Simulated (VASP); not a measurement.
# W3S in VASP: a series of runs

The runs below take W3S through relaxation of the atoms, with PBE.

All numbers are computed with VASP 6.6.1; they aren't measurements. Logs are shortened: lines on timing, memory, paths and dates and some standing lists are left out, and cuts for length are marked.

### 1 The cell of the first run

The cell holds a slab with vacuum, 4 atoms: a = 2.757 Å, b = 2.757 Å, c = 19.856 Å, α = 90.00°, β = 90.00°, γ = 109.47°.

### 2 Relaxation of the atoms, PBE

Input file INCAR:

```
SYSTEM = W3S
PREC     = Accurate       ! precision mode
ENCUT    = 520            ! plane-wave cutoff, eV
EDIFF    = 1E-6           ! SCF threshold, eV
ISMEAR   = 0              ! smearing method
SIGMA    = 0.1            ! smearing width, eV
LREAL    = .False.        ! projectors in reciprocal space
LASPH    = .True.         ! aspherical terms in the spheres
NELM     = 60             ! most SCF steps
ALGO     = Fast           ! electronic algorithm
ISIF     = 2              ! what is computed and relaxed
LWAVE    = .False.        ! write WAVECAR
LCHARG   = .False.        ! write CHGCAR
LDIPOL   = .True.       
IDIPOL   = 3            
DIPOL    = 0.5 0.5 0.367
GGA      = PE             ! functional
IBRION   = 2              ! ionic algorithm
NSW      = 36             ! ionic steps
EDIFFG   = -0.025         ! ionic threshold
```

Input file KPOINTS:

```
Automatic mesh
0
Gamma
  10 10 1
  0 0 0
```

Input file POSCAR:

```
W3S
1.0
    2.7571643582      0.0000000000      0.0000000000
   -0.9190547861      2.5994794860      0.0000000000
    0.0000000000      0.0000000000     19.8562161274
W S
3 1
Selective dynamics
Direct
    0.5000000000      0.5000000000      0.2014482505  F F F
    0.0000000000      0.0000000000      0.3111437109  F F F
    0.5000000000      0.5000000000      0.4208362799  F F F
    0.5000000000      0.8333333333      0.5332112500  F F T
```

Potentials or basis: VASP PAW PBE potentials, release 64 (W_sv, S).

Run with:

```
cat potpaw_PBE.64/W_sv/POTCAR potpaw_PBE.64/S/POTCAR > POTCAR
mpirun -np 1 vasp_std > vasp.out
```

OUTCAR:

```text
SYSTEM = W3S
   PREC = Accurate
   ENCUT = 520
   EDIFF = 1E-6
   ISMEAR = 0
   LREAL = .False.
   LASPH = .True.
   NELM = 60
   ISIF = 2
   GGA = PE
   IBRION = 2
   NSW = 36
   EDIFFG = -0.025

 ion  position               nearest neighbor table
   1  0.500  0.500  0.201-   2 2.70   2 2.70   2 3.13   2 3.13
   2  0.000  0.000  0.311-   3 2.70   3 2.70   1 2.70   1 2.70   3 3.13   3 3.13   1 3.13   1 3.13

   3  0.500  0.500  0.421-   4 2.41   2 2.70   2 2.70   4 2.89   2 3.13   2 3.13
   4  0.500  0.833  0.533-   3 2.41   3 2.89

  LATTYP: Found a base centered orthorhombic cell.
 ALAT       =     3.1836991688
 B/A-ratio  =     1.4142135624
 C/A-ratio  =     6.2368380537

  Lattice vectors:

 A1 = (   2.7571643582,   0.0000000000,   0.0000000000)
 A2 = (  -0.9190547861,   2.5994794860,   0.0000000000)
 A3 = (   0.0000000000,   0.0000000000,  19.8562161274)

Analysis of symmetry for initial positions (statically):
=====================================================================
 Subroutine PRICEL returns:
 Original cell was already a primitive cell.

 Routine SETGRP: Setting up the symmetry group for a
 base centered orthorhombic supercell.

 Subroutine GETGRP returns: Found  1 space group operations
 (whereof  1 operations were pure point group operations)
 out of a pool of  8 trial point group operations.

The static configuration has the point symmetry C_1 .

Analysis of symmetry for dynamics (positions and initial velocities):
=====================================================================
 Subroutine PRICEL returns:
 Original cell was already a primitive cell.

 Routine SETGRP: Setting up the symmetry group for a
 base centered orthorhombic supercell.

 Subroutine GETGRP returns: Found  1 space group operations
 (whereof  1 operations were pure point group operations)
 out of a pool of  8 trial point group operations.

The dynamic configuration has the point symmetry C_1 .

Analysis of constrained symmetry for selective dynamics:
=====================================================================
 Subroutine PRICEL returns:
 Original cell was already a primitive cell.

 Routine SETGRP: Setting up the symmetry group for a
 base centered orthorhombic supercell.

 Subroutine GETGRP returns: Found  1 space group operations
 (whereof  1 operations were pure point group operations)
 out of a pool of  8 trial point group operations.

The constrained configuration has the point symmetry C_1 .

 Subroutine INISYM returns: Found  1 space group operations
 (whereof  1 operations are pure point group operations),
 and found     1 'primitive' translations

----------------------------------------------------------------------------------------

                                     Primitive cell

  volume of cell :     142.3133

  direct lattice vectors                    reciprocal lattice vectors
     2.757164358  0.000000000  0.000000000     0.362691472  0.128230800  0.000000000
    -0.919054786  2.599479486  0.000000000     0.000000000  0.384692399  0.000000000
     0.000000000  0.000000000 19.856216127     0.000000000  0.000000000  0.050362063

  length of vectors
     2.757164358  2.757164358 19.856216127     0.384692399  0.384692399  0.050362063

  position of ions in fractional coordinates (direct lattice)
     0.500000000  0.500000000  0.201448251
     0.000000000  0.000000000  0.311143711
     0.500000000  0.500000000  0.420836280
     0.500000000  0.833333333  0.533211250

  ion indices of the primitive-cell ions
   primitive index   ion index
                 1           1
                 2           2
                 3           3
                 4           4

----------------------------------------------------------------------------------------

 KPOINTS: Automatic mesh

Automatic generation of k-mesh.
 Grid dimensions read from file:
 generate k-points for:   10   10    1

 Generating k-lattice:

  Cartesian coordinates                     Fractional coordinates (reciprocal lattice)
     0.036269147  0.012823080  0.000000000     0.100000000  0.000000000  0.000000000
     0.000000000  0.038469240  0.000000000     0.000000000  0.100000000  0.000000000
     0.000000000  0.000000000  0.050362063     0.000000000  0.000000000  1.000000000

  Length of vectors
     0.038469240  0.038469240  0.050362063

  Shift w.r.t. Gamma in fractional coordinates (k-lattice)
     0.000000000  0.000000000  0.000000000

 Subroutine IBZKPT returns following result:
 ===========================================

 Found     52 irreducible k-points:

 Following reciprocal coordinates:
            Coordinates               Weight
  0.000000  0.000000  0.000000      1.000000
  0.100000  0.000000  0.000000      2.000000
  0.000000  0.100000  0.000000      2.000000
  0.200000  0.000000  0.000000      2.000000
  0.000000  0.200000  0.000000      2.000000
  0.300000  0.000000  0.000000      2.000000
[... 16 lines left out ...]
 -0.300000  0.100000  0.000000      2.000000
  0.100000 -0.300000  0.000000      2.000000
 [... further k-points ...]
   k-points           NKPTS =     52   k-points in BZ     NKDIM =     52   number of bands    NBANDS=     28
   number of dos      NEDOS =    301   number of ions     NIONS =      4
   total plane-waves  NPLWV =  86400
   dimension x,y,z NGX =    24 NGY =   24 NGZ =  150
   dimension x,y,z NGXF=    48 NGYF=   48 NGZF=  300
   ions per type =               3   1
   NGX,Y,Z   is equivalent  to a cutoff of  14.47, 14.47, 12.56 a.u.
   NGXF,Y,Z  is equivalent  to a cutoff of  28.94, 28.94, 25.12 a.u.
 SYSTEM =  W3S
   PREC   = accura    normal or accurate (medium, high low for compatibility)
   ISTART =      0    job   : 0-new  1-cont  2-samecut
   ICHARG =      2    charge: 1-file 2-atom 10-const
   ISPIN  =      1    spin polarized calculation?
   LNONCOLLINEAR =      F non collinear calculations
   LSORBIT =      F    spin-orbit coupling
   LASPH  =      T    aspherical Exc in radial PAW
   ENCUT  =  520.0 eV  38.22 Ry    6.18 a.u.   5.13  5.13 36.92*2*pi/ulx,y,z
   NELM   =     60;   NELMIN=  2; NELMDL= -5     # of ELM steps
   EDIFF  = 0.1E-05   stopping-criterion for ELM
   LREAL  =      F    real-space projection
   EDIFFG = -.3E-01   stopping-criterion for IOM
   NSW    =     36    number of steps for IOM
   IBRION =      2    ionic relax: 0-MD 1-quasi-New 2-CG
   NFREE  =      1    steps in history (QN), initial steepest desc. (CG)
   ISIF   =      2    stress and relaxation
   ISYM   =      2    0-nonsym 1-usesym 2-fastsym
   POTIM  = 0.5000    time-step for ionic-motion
   TEBEG  =    0.0;   TEEND  =   0.0 temperature during run
   PSTRESS=    0.0 pullay stress
   NELECT =      48.0000    total number of electrons
   NUPDOWN=      -1.0000    fix difference up-down
   EMIN   =  10.00;   EMAX   =-10.00  energy-range for DOS
   EFERMI =   0.00;   METHOD = LEGACY
   ISMEAR =     0;   SIGMA  =   0.10  broadening in eV -4-tet -1-fermi 0-gaus
   EFERMI_NEDOS =   21; number of points for ismear=-14 and -15
   IALGO  =     68    algorithm
   IMIX   =      4    mixing-type and parameters
     AMIX     =   0.40;   BMIX     =  1.00
     AMIX_MAG =   1.60;   BMIX_MAG =  1.00
  volume/ion in A,a.u.               =      35.58       240.09
  Fermi-wavevector in a.u.,A,eV,Ry     =   1.139568  2.153470 17.668718  1.298614
  Thomas-Fermi vector in A             =   2.276271
   LORBIT       =      0    0 simple, 1 ext, 2 COOP (PROOUT), +10 PAW based schemes
   GGA     = PE    functional components
   LHFCALC =     F    Hartree Fock is set to
   AEXX    =    0.0000 exact exchange contribution
   IVDW    =     0    specifies the selected vdW correction
   LEPSILON=     F    determine dielectric tensor
   LRPA    =     F    only Hartree local field effects (RPA)
 conjugate gradient relaxation of ions
 non-spin polarized calculation
 RMM-DIIS sequential band-by-band and
 Gauss-broadening in eV      SIGMA  =   0.10
  energy-cutoff  :      520.00
  volume of cell :      142.31
 maximum number of plane-waves:      3862
 NGX is ok and might be reduce to    24
   NGX = 11   NGY = 11   NGZ = 73

 dipolmoment           0.000000      0.000000      0.343980 electrons x Angstroem

--------------------------------------- Ionic step        1  -------------------------------------------

 number of electron      48.0000000 magnetization

 Free energy of the ion-electron system (eV)
  ---------------------------------------------------
  ext. energy  EPLUGINS =         0.00000000
  ---------------------------------------------------
  free energy    TOTEN  =       -40.65586020 eV

  energy without entropy =      -40.63945931  energy(sigma->0) =      -40.64765976

------------------------ aborting loop because EDIFF is reached ----------------------------------------

 vacuum level on the upper side and lower side of the slab       (xc-potential included)        -0.150        -0.153

  FORCE on cell =-STRESS in cart. coord.  units (eV):
  Direction    XX          YY          ZZ          XY          YZ          ZX
  --------------------------------------------------------------------------------------
  -------------------------------------------------------------------------------------
  Total       -0.9017524     -0.9211124     -0.2685664      0.4384370      0.8304746     -0.6909258
  in kB      -10.1520173    -10.3699737     -3.0235464      4.9359665      9.3495649     -7.7785103
  external PRESSURE =      -7.8485125 kB  Pullay stress =       0.0000000 kB
[... 63 lines left out ...]
--------------------------------------- Ionic step        3  -------------------------------------------

 number of electron      47.9999999 magnetization

 dipolmoment           0.000000      0.000000     -0.004877 electrons x Angstroem

 Free energy of the ion-electron system (eV)
  ---------------------------------------------------
  ext. energy  EPLUGINS =         0.00000000
  ---------------------------------------------------
  free energy    TOTEN  =       -40.68057360 eV

  energy without entropy =      -40.66324761  energy(sigma->0) =      -40.67191060

 E-fermi :   2.0554     XC(G=0):  -6.6375

 val. band max:        2.0486345762   @ k =   0.0000   0.2000   0.0000
 cond. band min:       2.0615085888   @ k =   0.2000   0.5000   0.0000
 fundamental gap:      0.0128740126
 Fermi energy:         2.0554434662

 k-point     1 :       0.0000    0.0000    0.0000
  band No.  band energies     occupation
      1     -72.2176      2.00000
      2     -72.0551      2.00000
      3     -71.9197      2.00000
      4     -36.8949      2.00000
      5     -36.4361      2.00000
      6     -36.1364      2.00000
[... 733 lines left out ...]
     27       3.3872      0.00000
     28       3.7029      0.00000

 [... further k-points ...]

------------------------ aborting loop because EDIFF is reached ----------------------------------------

 vacuum level on the upper side and lower side of the slab       (xc-potential included)        -0.068         0.053

  FORCE on cell =-STRESS in cart. coord.  units (eV):
  Direction    XX          YY          ZZ          XY          YZ          ZX
  --------------------------------------------------------------------------------------
  -------------------------------------------------------------------------------------
  Total       -0.2714585     -0.1539248      1.1440007      0.1829815      1.3607491     -0.8151904
  in kB       -3.0561065     -1.7329004     12.8792729      2.0600236     15.3194476     -9.1774941
  external PRESSURE =       2.6967553 kB  Pullay stress =       0.0000000 kB
[... 19 lines left out ...]
  FREE ENERGIE OF THE ION-ELECTRON SYSTEM (eV)
  ---------------------------------------------------
  free  energy   TOTEN  =       -40.6805736019 eV

  energy  without entropy=      -40.6632476076  energy(sigma->0) =      -40.67191060

 reached required accuracy - stopping structural energy minimisation

 vacuum level on the upper side and lower side of the slab         6.834         6.959
```

Run time: 10 min. Hardware: 1 thread of Oxide Virtual Turin-like, shared host; peak memory 0.37 GiB.

Results:

| Item | Value |
| --- | --- |
| Free energy | -40.6806 eV |
| Energy gained by relaxing | 6.2 meV/atom |
| Ionic steps | 3 |
| Band gap on the k mesh | zero (bands 24 and 25 overlap by 1.40 eV) |

Step by step:
```
step  energy change (eV)  largest force on free atoms (eV/Å)  pressure (GPa)
   1              0.0000                              0.5780           -0.78
   2             -0.0137                              0.4036           -0.45
   3             -0.0247                              0.0136            0.27
```

Final structure:
```
W S
1.0
     2.75716    0.00000    0.00000
    -0.91905    2.59948    0.00000
     0.00000    0.00000   19.85622
W S
3 1
Cartesian
  0.9191 1.2997 4.0000
  0.0000 0.0000 6.1781
  0.9191 1.2997 8.3562
  0.6127 2.1662 10.5062
```

Caveat: spin-orbit coupling is left out, which moves the levels of the heavy elements.

### 3 Relaxation of the atoms, PBE

Input file INCAR:

```
SYSTEM = W3S
ALGO     = Fast           ! electronic algorithm
DIPOL    = 0.5 0.5 0.364
EDIFF    = 1E-6           ! SCF threshold, eV
EDIFFG   = -0.025         ! ionic threshold
ENCUT    = 520            ! plane-wave cutoff, eV
GGA      = PE             ! functional
IBRION   = 2              ! ionic algorithm
IDIPOL   = 3            
ISIF     = 2              ! what is computed and relaxed
ISMEAR   = 0              ! smearing method
LASPH    = .TRUE.         ! aspherical terms in the spheres
LCHARG   = .FALSE.        ! write CHGCAR
LDIPOL   = .TRUE.       
LREAL    = .FALSE.        ! projectors in reciprocal space
LWAVE    = .FALSE.        ! write WAVECAR
NELM     = 60             ! most SCF steps
NSW      = 36             ! ionic steps
PREC     = Accurate       ! precision mode
SIGMA    = 0.1            ! smearing width, eV
```

Input file KPOINTS:

```
k-points
0
G
  10 10 1
  0 0 0
```

Changes to POSCAR since step 2:

```diff
@@ -12,2 +12,2 @@
     0.5000000000      0.5000000000      0.4208362799  F F F
-    0.5000000000      0.8333333333      0.5332112500  F F T
+    0.6666666667      1.1666666667      0.5241106402  F F T
```

Potentials or basis: VASP PAW PBE potentials, release 64 (W_sv, S).

Run with:

```
cat potpaw_PBE.64/W_sv/POTCAR potpaw_PBE.64/S/POTCAR > POTCAR
mpirun -np 1 vasp_std > vasp.out
```

Wall time 14 min (1 thread of Oxide Virtual Turin-like, shared host); peak memory 0.37 GiB.

Results (log left out):

```yaml
Free_energy: -40.8618 eV
Energy_gained_by_relaxing: 6.4 meV/atom
Ionic_steps: 3
Band_gap_on_the_k_mesh: zero (bands 24 and 25 overlap by 1.22 eV)
```

Step by step:
```tsv
step	energy change (eV)	largest force on free atoms (eV/Å)	pressure (GPa)
1	0.0000	0.5361	0.78
2	-0.0125	0.4212	1.18
3	-0.0255	0.0212	2.09
```

Final structure:
```xyz
4
Lattice="2.7572 0.0000 0.0000 -0.9191 2.5995 0.0000 0.0000 0.0000 19.8562" Properties=species:S:1:pos:R:3 pbc="T T T"
W     0.9191    1.2997    4.0000
W     0.0000    0.0000    6.1781
W     0.9191    1.2997    8.3562
S     1.6849    0.4332   10.3264
```

Levels at points of the mesh, in eV from the Fermi level:
| k point | band 22 | band 23 | band 24 | band 25 | band 26 | band 27 |
| --- | --- | --- | --- | --- | --- | --- |
| (0.00, 0.00, 0.00) | -1.20 | -0.85 | 0.18 | 0.43 | 1.14 | 1.47 |
| (0.50, 0.00, 0.00) | -1.39 | -0.32 | 0.51 | 1.38 | 1.94 | 2.19 |
| (0.00, 0.50, 0.00) | -1.49 | 0.55 | 0.82 | 1.51 | 1.82 | 2.18 |
| (0.50, 0.50, 0.00) | -1.84 | -0.05 | 0.78 | 1.19 | 1.51 | 3.03 |

Caveat: spin-orbit coupling is left out, which moves the levels of the heavy elements.
